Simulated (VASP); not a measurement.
# Co (Pm-3m) in VASP: notebook

Co is run at these levels: RPBE; tasks: single point.

All numbers are computed with VASP 6.6.1; they aren't measurements. Logs are shortened: lines on timing, memory, paths and dates and some standing lists are left out, and cuts for length are marked.

### 1 The cell of the first run

The structure is cubic, space group Pm-3m (No. 221). The conventional cell has a = 2.207 Å, b = 2.207 Å, c = 2.207 Å, α = 90.00°, β = 90.00°, γ = 90.00°. Within 2.9 Å of Co (site symmetry m-3m) lie 6 Co at 2.21 Å.

This isn't the form of Co at room conditions, which is hcp.

### 2 Single point, RPBE, collinear spin, ferromagnetic start (10.74 Å³/atom)

Input file INCAR:

```
SYSTEM = Co
PREC = Accurate
ENCUT = 520
EDIFF = 1E-6
ISMEAR = -1
SIGMA = 0.05
LREAL = .FALSE.
LASPH = .TRUE.
NELM = 150
ALGO = Normal
ISIF = 2
LWAVE = .FALSE.
LCHARG = .FALSE.
ISPIN = 2
MAGMOM = 1.848 1.848
LORBIT = 11
LMAXMIX = 4
GGA = RP
NBANDS = 20
```

Input file KPOINTS:

```
Automatic mesh
0
G
  13 13 13
  0 0 0
```

Input file POSCAR:

```
Co
1.0
    0.0000000000      2.2066391896      2.2066391896
    2.2066391896      0.0000000000      2.2066391896
    2.2066391896      2.2066391896      0.0000000000
Co
2
Direct
    0.0000000000      0.0000000000      0.0000000000
    0.5000000000      0.5000000000      0.5000000000
```

Potentials or basis: VASP PAW PBE potentials, release 64 (Co).

On the command line:

```sh
$ cat potpaw_PBE.64/Co/POTCAR > POTCAR
$ mpirun -np 1 vasp_std > vasp.out
```

OUTCAR:

```text
SYSTEM = Co
   PREC = Accurate
   ENCUT = 520
   EDIFF = 1E-6
   ISMEAR = -1
   LREAL = .FALSE.
   LASPH = .TRUE.
   NELM = 150
   ISIF = 2
   ISPIN = 2
   LORBIT = 11
   GGA = RP

 ion  position               nearest neighbor table
   1  0.000  0.000  0.000-   2 2.21   2 2.21   2 2.21   2 2.21   2 2.21   2 2.21
   2  0.500  0.500  0.500-   1 2.21   1 2.21   1 2.21   1 2.21   1 2.21   1 2.21

  LATTYP: Found a face centered cubic cell.
 ALAT       =     4.4132783792

  Lattice vectors:

 A1 = (   0.0000000000,   2.2066391896,   2.2066391896)
 A2 = (   2.2066391896,   0.0000000000,   2.2066391896)
 A3 = (   2.2066391896,   2.2066391896,   0.0000000000)

Analysis of symmetry for initial positions (statically):
=====================================================================
 Subroutine PRICEL returns following result:

  LATTYP: Found a simple cubic cell.
 ALAT       =     2.2066391896

  Lattice vectors:

 A1 = (  -2.2066391896,   0.0000000000,   0.0000000000)
 A2 = (   0.0000000000,   0.0000000000,   2.2066391896)
 A3 = (   0.0000000000,   2.2066391896,   0.0000000000)

   2 primitive cells build up your supercell.

 Routine SETGRP: Setting up the symmetry group for a
 face centered cubic supercell.

 Subroutine GETGRP returns: Found 48 space group operations
 (whereof 48 operations were pure point group operations)
 out of a pool of 48 trial point group operations.

The static configuration has the point symmetry O_h .

Analysis of symmetry for dynamics (positions and initial velocities):
=====================================================================
 Subroutine PRICEL returns following result:

  LATTYP: Found a simple cubic cell.
 ALAT       =     2.2066391896

  Lattice vectors:

 A1 = (  -2.2066391896,   0.0000000000,   0.0000000000)
 A2 = (   0.0000000000,   0.0000000000,   2.2066391896)
 A3 = (   0.0000000000,   2.2066391896,   0.0000000000)

   2 primitive cells build up your supercell.

 Routine SETGRP: Setting up the symmetry group for a
 face centered cubic supercell.

 Subroutine GETGRP returns: Found 48 space group operations
 (whereof 48 operations were pure point group operations)
 out of a pool of 48 trial point group operations.

The dynamic configuration has the point symmetry O_h .

Analysis of structural, dynamic, and magnetic symmetry:
=====================================================================
 Subroutine PRICEL returns following result:

  LATTYP: Found a simple cubic cell.
 ALAT       =     2.2066391896

  Lattice vectors:

 A1 = (  -2.2066391896,   0.0000000000,   0.0000000000)
 A2 = (   0.0000000000,   0.0000000000,   2.2066391896)
 A3 = (   0.0000000000,   2.2066391896,   0.0000000000)

   2 primitive cells build up your supercell.

 Routine SETGRP: Setting up the symmetry group for a
 face centered cubic supercell.

 Subroutine GETGRP returns: Found 48 space group operations
 (whereof 48 operations were pure point group operations)
 out of a pool of 48 trial point group operations.

The overall configuration has the point symmetry O_h .

 Subroutine INISYM returns: Found 48 space group operations
 (whereof 48 operations are pure point group operations),
 and found     2 'primitive' translations

----------------------------------------------------------------------------------------

                                     Primitive cell

  volume of cell :      10.7447

  direct lattice vectors                    reciprocal lattice vectors
    -2.206639190  0.000000000  0.000000000    -0.453177848  0.000000000  0.000000000
     0.000000000  0.000000000  2.206639190     0.000000000  0.000000000  0.453177848
     0.000000000  2.206639190  0.000000000     0.000000000  0.453177848  0.000000000

  length of vectors
     2.206639190  2.206639190  2.206639190     0.453177848  0.453177848  0.453177848

  position of ions in fractional coordinates (direct lattice)
     0.000000000  0.000000000  0.000000000

  ion indices of the primitive-cell ions
   primitive index   ion index
                 1           1

----------------------------------------------------------------------------------------

 KPOINTS: Automatic mesh

Automatic generation of k-mesh.
 Grid dimensions read from file:
 generate k-points for:   13   13   13

 Generating k-lattice:

  Cartesian coordinates                     Fractional coordinates (reciprocal lattice)
    -0.017429917  0.017429917  0.017429917     0.076923077  0.000000000  0.000000000
     0.017429917 -0.017429917  0.017429917     0.000000000  0.076923077  0.000000000
     0.017429917  0.017429917 -0.017429917     0.000000000  0.000000000  0.076923077

  Length of vectors
     0.030189502  0.030189502  0.030189502

  Shift w.r.t. Gamma in fractional coordinates (k-lattice)
     0.000000000  0.000000000  0.000000000

 Subroutine IBZKPT returns following result:
 ===========================================

 Found     84 irreducible k-points:

 Following reciprocal coordinates:
            Coordinates               Weight
  0.000000  0.000000  0.000000      1.000000
  0.076923  0.000000  0.000000      8.000000
  0.153846  0.000000  0.000000      8.000000
  0.230769  0.000000  0.000000      8.000000
  0.307692  0.000000  0.000000      8.000000
  0.384615  0.000000  0.000000      8.000000
[... 16 lines left out ...]
  0.384615  0.153846  0.000000     24.000000
  0.461538  0.153846  0.000000     24.000000
 [... further k-points ...]
   k-points           NKPTS =     84   k-points in BZ     NKDIM =     84   number of bands    NBANDS=     20
   number of dos      NEDOS =    301   number of ions     NIONS =      2
   total plane-waves  NPLWV =  13824
   dimension x,y,z NGX =    24 NGY =   24 NGZ =   24
   dimension x,y,z NGXF=    48 NGYF=   48 NGZF=   48
   ions per type =               2
   NGX,Y,Z   is equivalent  to a cutoff of  12.79, 12.79, 12.79 a.u.
   NGXF,Y,Z  is equivalent  to a cutoff of  25.57, 25.57, 25.57 a.u.
 SYSTEM =  Co
   PREC   = accura    normal or accurate (medium, high low for compatibility)
   ISTART =      0    job   : 0-new  1-cont  2-samecut
   ICHARG =      2    charge: 1-file 2-atom 10-const
   ISPIN  =      2    spin polarized calculation?
   LNONCOLLINEAR =      F non collinear calculations
   LSORBIT =      F    spin-orbit coupling
   LASPH  =      T    aspherical Exc in radial PAW
   ENCUT  =  520.0 eV  38.22 Ry    6.18 a.u.   5.80  5.80  5.80*2*pi/ulx,y,z
   NELM   =    150;   NELMIN=  2; NELMDL= -5     # of ELM steps
   EDIFF  = 0.1E-05   stopping-criterion for ELM
   LREAL  =      F    real-space projection
   EDIFFG = 0.1E-04   stopping-criterion for IOM
   NSW    =      0    number of steps for IOM
   IBRION =     -1    ionic relax: 0-MD 1-quasi-New 2-CG
   NFREE  =      0    steps in history (QN), initial steepest desc. (CG)
   ISIF   =      2    stress and relaxation
   ISYM   =      2    0-nonsym 1-usesym 2-fastsym
   POTIM  = 0.5000    time-step for ionic-motion
   TEBEG  =    0.0;   TEEND  =   0.0 temperature during run
   PSTRESS=    0.0 pullay stress
   NELECT =      18.0000    total number of electrons
   NUPDOWN=      -1.0000    fix difference up-down
   EMIN   =  10.00;   EMAX   =-10.00  energy-range for DOS
   EFERMI =   0.00;   METHOD = LEGACY
   ISMEAR =    -1;   SIGMA  =   0.05  broadening in eV -4-tet -1-fermi 0-gaus
   EFERMI_NEDOS =   21; number of points for ismear=-14 and -15
   IALGO  =     38    algorithm
   IMIX   =      4    mixing-type and parameters
     AMIX     =   0.40;   BMIX     =  1.00
     AMIX_MAG =   1.60;   BMIX_MAG =  1.00
  volume/ion in A,a.u.               =      10.74        72.51
  Fermi-wavevector in a.u.,A,eV,Ry     =   1.543208  2.916239 32.402132  2.381490
  Thomas-Fermi vector in A             =   2.648903
   LORBIT       =     11    0 simple, 1 ext, 2 COOP (PROOUT), +10 PAW based schemes
   GGA     = RP    functional components
   LHFCALC =     F    Hartree Fock is set to
   AEXX    =    0.0000 exact exchange contribution
   IVDW    =     0    specifies the selected vdW correction
   LEPSILON=     F    determine dielectric tensor
   LRPA    =     F    only Hartree local field effects (RPA)
 spin polarized calculation
  energy-cutoff  :      520.00
  volume of cell :       21.49
 maximum number of plane-waves:       589
   NGX = 11   NGY = 11   NGZ = 11

 number of electron      17.9999986 magnetization       3.0406157

 Free energy of the ion-electron system (eV)
  ---------------------------------------------------
  ext. energy  EPLUGINS =         0.00000000
  ---------------------------------------------------
  free energy    TOTEN  =       -11.08722098 eV

  energy without entropy =      -11.06508056  energy(sigma->0) =      -11.07615077

 E-fermi :  10.8683     XC(G=0): -13.2545

 val. band max:       10.8656414123   @ k =  -0.4615   0.3846   0.0000
 cond. band min:      10.8782272037   @ k =   0.3846   0.2308   0.0769
 fundamental gap:      0.0125857914
 Fermi energy:        10.8683399858

 spin component 1

 k-point     1 :       0.0000    0.0000    0.0000
  band No.  band energies     occupation
      1       1.6754      1.00000
      2       5.9545      1.00000
      3       5.9545      1.00000
      4       6.0985      1.00000
      5       6.0985      1.00000
      6       6.0985      1.00000
[... 12 lines left out ...]
     19      32.0693      0.00000
[... 513 lines left out ...]
      4       7.5951      1.00000
      5       7.6244      1.00000
      6       8.0964      1.00000
[... 12 lines left out ...]
     19      33.1168      0.00000
     20      39.4561      0.00000

 [... further k-points ...]

 spin component 2

 k-point     1 :       0.0000    0.0000    0.0000
  band No.  band energies     occupation
      1       1.7922      1.00000
      2       6.9857      1.00000
      3       6.9857      1.00000
      4       7.5686      1.00000
      5       7.5686      1.00000
      6       7.5686      1.00000
[... 12 lines left out ...]
     19      32.3951      0.00000
[... 513 lines left out ...]
      4       8.7177      1.00000
      5       8.8497      1.00000
      6       9.6815      1.00000
[... 12 lines left out ...]
     19      33.4980      0.00000
     20      39.7496      0.00000

 [... further k-points ...]

------------------------ aborting loop because EDIFF is reached ----------------------------------------

  FORCE on cell =-STRESS in cart. coord.  units (eV):
  Direction    XX          YY          ZZ          XY          YZ          ZX
  --------------------------------------------------------------------------------------
  -------------------------------------------------------------------------------------
  Total        5.1920284      5.1920284      5.1920284     -0.0000000     -0.0000000      0.0000000
  in kB      387.1004391    387.1004391    387.1004391     -0.0000000     -0.0000000      0.0000000
  external PRESSURE =     387.1004391 kB  Pullay stress =       0.0000000 kB

 VOLUME and BASIS-vectors are now :
 -----------------------------------------------------------------------------
  energy-cutoff  :      520.00
  volume of cell :       21.49
      direct lattice vectors                 reciprocal lattice vectors
     0.000000000  2.206639190  2.206639190    -0.226588924  0.226588924  0.226588924
     2.206639190  0.000000000  2.206639190     0.226588924 -0.226588924  0.226588924
     2.206639190  2.206639190  0.000000000     0.226588924  0.226588924 -0.226588924

 POSITION                                       TOTAL-FORCE (eV/Angst)
 -----------------------------------------------------------------------------------
      0.00000      0.00000      0.00000        -0.000000     -0.000000     -0.000000
      2.20664      2.20664      2.20664         0.000000      0.000000      0.000000
 -----------------------------------------------------------------------------------
    total drift:                                0.000000     -0.000000      0.000000

  FREE ENERGIE OF THE ION-ELECTRON SYSTEM (eV)
  ---------------------------------------------------
  free  energy   TOTEN  =       -11.0872209770 eV

  energy  without entropy=      -11.0650805555  energy(sigma->0) =      -11.07615077

 total charge

# of ion       s       p       d       tot
------------------------------------------
    1        0.559   0.523   7.411   8.493
    2        0.559   0.523   7.411   8.493
--------------------------------------------------
tot          1.118   1.047  14.822  16.986

 magnetization (x)

# of ion       s       p       d       tot
------------------------------------------
    1        0.007  -0.005   1.516   1.518
    2        0.007  -0.005   1.516   1.518
--------------------------------------------------
tot          0.014  -0.010   3.032   3.036
```

Wall time 60 s (1 thread of AMD EPYC 7R13 (Zen 3), shared host); peak memory 0.15 GiB.

What came out:

- Free energy: -11.0872 eV
- Pressure: 38.7 GPa
- Net moment: 3.04 μB per cell
- Site moments: Co +1.52 μB
- Valence electrons inside the program's atomic spheres: Co 8.49

Levels at points of the mesh, in eV from the Fermi level:
Spin up:
```
           k point  band 8  band 9  band 10  band 11  band 12  band 13
(0.00, 0.00, 0.00)   -0.70   -0.70     0.72     0.72    13.45    13.60
```
Spin down:
| k point | band 3 | band 4 | band 5 | band 6 | band 7 | band 8 | band 9 | band 10 | band 11 | band 12 |
| --- | --- | --- | --- | --- | --- | --- | --- | --- | --- | --- |
| (0.00, 0.00, 0.00) | -3.88 | -3.30 | -3.30 | -3.30 | 1.33 | 1.33 | 1.33 | 2.11 | 2.11 | 13.21 |

Caveat: the cell stands under pressure; the PAW data sets were made with another functional, which shifts forces and pressure a little.

### 3 Single point, RPBE (11.28 Å³/atom)

Input file INCAR:

```
SYSTEM = Co
ALGO = Normal
EDIFF = 1E-6
ENCUT = 690
GGA = RP
GGA_COMPAT = .FALSE.
ISIF = 2
ISMEAR = -1
LASPH = .TRUE.
LCHARG = .FALSE.
LREAL = .FALSE.
LWAVE = .FALSE.
NBANDS = 14
NELM = 120
PREC = Accurate
SIGMA = 0.1
```

Input file KPOINTS:

```
k-points
0
G
  15 15 15
  0 0 0
```

Input file POSCAR:

```
Co
1.0
    2.2425685048      0.0000000000      0.0000000000
    0.0000000000      2.2425685048      0.0000000000
    0.0000000000      0.0000000000      2.2425685048
Co
1
Direct
    0.0000000000      0.0000000000      0.0000000000
```

Potentials or basis: VASP PAW PBE potentials, release 64 (Co_sv).

On the command line:

```sh
$ cat potpaw_PBE.64/Co_sv/POTCAR > POTCAR
$ mpirun -np 1 vasp_std > vasp.out
```

OUTCAR:

```text
SYSTEM = Co
   EDIFF = 1E-6
   ENCUT = 690
   GGA = RP
   ISIF = 2
   ISMEAR = -1
   LASPH = .TRUE.
   LREAL = .FALSE.
   NELM = 120
   PREC = Accurate

 ion  position               nearest neighbor table
   1  0.000  0.000  0.000-

  LATTYP: Found a simple cubic cell.
 ALAT       =     2.2425685048

  Lattice vectors:

 A1 = (   2.2425685048,   0.0000000000,   0.0000000000)
 A2 = (   0.0000000000,   2.2425685048,   0.0000000000)
 A3 = (   0.0000000000,   0.0000000000,   2.2425685048)

[... 584 lines left out ...]
     13      37.3358      0.00000
     14      38.4260      0.00000

 [... further k-points ...]

------------------------ aborting loop because EDIFF is reached ----------------------------------------

  FORCE on cell =-STRESS in cart. coord.  units (eV):
  Direction    XX          YY          ZZ          XY          YZ          ZX
  --------------------------------------------------------------------------------------
  -------------------------------------------------------------------------------------
  Total        1.1112274      1.1112274      1.1112274      0.0000000     -0.0000000      0.0000000
  in kB      157.8615466    157.8615466    157.8615466      0.0000000     -0.0000000      0.0000000
  external PRESSURE =     157.8615466 kB  Pullay stress =       0.0000000 kB

 VOLUME and BASIS-vectors are now :
 -----------------------------------------------------------------------------
  energy-cutoff  :      690.00
  volume of cell :       11.28
      direct lattice vectors                 reciprocal lattice vectors
     2.242568505  0.000000000  0.000000000     0.445917259  0.000000000  0.000000000
     0.000000000  2.242568505  0.000000000     0.000000000  0.445917259  0.000000000
     0.000000000  0.000000000  2.242568505     0.000000000  0.000000000  0.445917259

 POSITION                                       TOTAL-FORCE (eV/Angst)
 -----------------------------------------------------------------------------------
      0.00000      0.00000      0.00000         0.000000      0.000000      0.000000
 -----------------------------------------------------------------------------------
    total drift:                                0.000000      0.000000      0.000000

  FREE ENERGIE OF THE ION-ELECTRON SYSTEM (eV)
  ---------------------------------------------------
  free  energy   TOTEN  =        -5.5339567936 eV

  energy  without entropy=       -5.4455718283  energy(sigma->0) =       -5.48976431
```

OSZICAR:

```text
N       E                     dE             d eps       ncg     rms          rms(c)
DAV:   1     0.187265076975E+03    0.18727E+03   -0.10800E+04  3766   0.379E+03
DAV:   2    -0.203067266971E-01   -0.18729E+03   -0.17740E+03  4666   0.737E+02
DAV:   3    -0.625853680890E+01   -0.62382E+01   -0.61468E+01  4316   0.124E+02
DAV:   4    -0.636962625529E+01   -0.11109E+00   -0.11105E+00  4294   0.145E+01
DAV:   5    -0.637413072342E+01   -0.45045E-02   -0.45044E-02  4558   0.306E+00    0.968E+00
DAV:   6    -0.580575869457E+01    0.56837E+00   -0.44226E+00  3828   0.793E+01    0.679E+00
DAV:   7    -0.553935412606E+01    0.26640E+00   -0.83105E-01  4002   0.344E+01    0.125E+00
DAV:   8    -0.553426299616E+01    0.50911E-02   -0.10013E-02  3774   0.240E+00    0.451E-01
DAV:   9    -0.553393001851E+01    0.33298E-03   -0.15756E-03  4814   0.131E+00    0.403E-02
DAV:  10    -0.553395620231E+01   -0.26184E-04   -0.55100E-05  4404   0.120E-01    0.133E-02
DAV:  11    -0.553395679356E+01   -0.59125E-06   -0.57718E-06  4500   0.709E-02
   1 F= -.55339568E+01 E0= -.54897643E+01  d E =-.883850E-01
```

It took 12 s on 1 thread of Intel Xeon Platinum 8488C (Sapphire Rapids), shared host; peak memory 0.14 GiB.

What came out:

- Free energy: -5.5340 eV
- Pressure: 15.8 GPa
- Band gap on the k mesh: zero (an odd number of electrons rules out a gap without spin polarisation)

Caveat: the cell stands under pressure; the PAW data sets were made with another functional, which shifts forces and pressure a little; the run has no spin polarisation.
